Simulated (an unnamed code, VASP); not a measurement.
**SnSe in VASP and in the unnamed code**

POSCAR

```
SnSe
1.0
    0.0000000000      3.0100000000      3.0100000000
    3.0551500000      0.0000000000      3.0100000000
    3.0551500000      3.0100000000      0.0000000000
Sn Se
1 1
Direct
    0.0000000000      0.0000000000      0.0000000000
    0.5000000000      0.5000000000      0.5000000000
```

The input INCAR.step1:

```
SYSTEM = SnSe
ALGO = Normal ; EDIFF = 1E-4
ENCUT = 520 ; GGA = PE
ISMEAR = 0 ; LASPH = .TRUE.
LCHARG = .FALSE. ; LREAL = .FALSE.
LWAVE = .TRUE. ; NBANDS = 17
NELM = 80 ; PREC = Accurate
SIGMA = 0.05
```

Contents of INCAR.step2:

```
SYSTEM = SnSe
ALGO = Normal ; EDIFF = 1E-7
ENCUT = 520 ; ISIF = 2
ISMEAR = 0 ; ISTART = 1
LASPH = .TRUE. ; LCHARG = .FALSE.
LMIXTAU = .TRUE. ; LREAL = .FALSE.
LWAVE = .FALSE. ; METAGGA = R2SCAN
NBANDS = 17 ; NELM = 80
PREC = Accurate ; SIGMA = 0.05
```

Contents of KPOINTS:

```
k-points
0
G
  10 10 10
  0 0 0
```

Input for the unnamed code:

```yaml
crystal:
  lattice:
    - [0.0, 3.01, 3.01]
    - [3.05515, 0.0, 3.01]
    - [3.05515, 3.01, 0.0]
  atoms:
    - { symbol: Sn, position: [0.0, 0.0, 0.0] }
    - { symbol: Se, position: [0.5, 0.5, 0.5] }
basis:
  ecutwfc: 500
kpoints:
  mp_grid: { grid: [10, 10, 10] }
hamiltonian:
  xc: r2scan
scf:
  occupations: { method: gaussian, width: 0.05 }
output:
  forces: true
  stress: true
  eigenvalues: true
```

Change from the starting cell: strain +0.0150 x Voigt [1, 0, 0, 0, 0, 0], atoms carried along.

Alike in both runs: task single point; functional r2SCAN; k mesh 10 × 10 × 10; occupations gaussian, width 0.05 eV; no spin polarisation.

```csv
,VASP,unnamed code
version,VASP 6.6.1,unnamed code
potentials or method,"VASP PAW PBE potentials, release 64 (Sn_d, Se)","scalar-relativistic, plane waves, PAW"
plane-wave cutoff (eV),520,500
valence electrons in the cell,20,30
```

```csv
,VASP,unnamed code,unnamed code less VASP
gap on the k mesh at the Fermi level (eV),0.39,0.39,0.000
least direct gap on the mesh (eV),0.39,0.39,0.000
pressure (GPa),-0.8,-0.8,0.00
"traceless stress, the component that is largest in VASP (GPa)",-1.11,-1.11,+0.003
```

VASP's potentials were made for PBE, not for r2SCAN. VASP's potentials hold 20 valence electrons a cell and the unnamed code's 30, so a difference there can come from the potentials and not from the codes.

Run times:

|  | VASP | unnamed code |
| --- | --- | --- |
| wall time | not given | 15 s |
| run on | 1 core | 1 thread |
| processor | Intel Xeon 8259CL | Intel Xeon Platinum 8259CL (Skylake/Cascade Lake) |
| launch command | `mpirun -np 1 vasp_std > vasp.out` | `dft run input.yaml --threads 1 --pin off --max-ram 2560MiB --backend cpu --events-out ev --progress --plain --runs-dir out` |

Each run was timed once on a host shared with other jobs, which can slow it. A run may also have computed things that aren't shown. The unnamed code was a development build. These times show the scale of the cost.
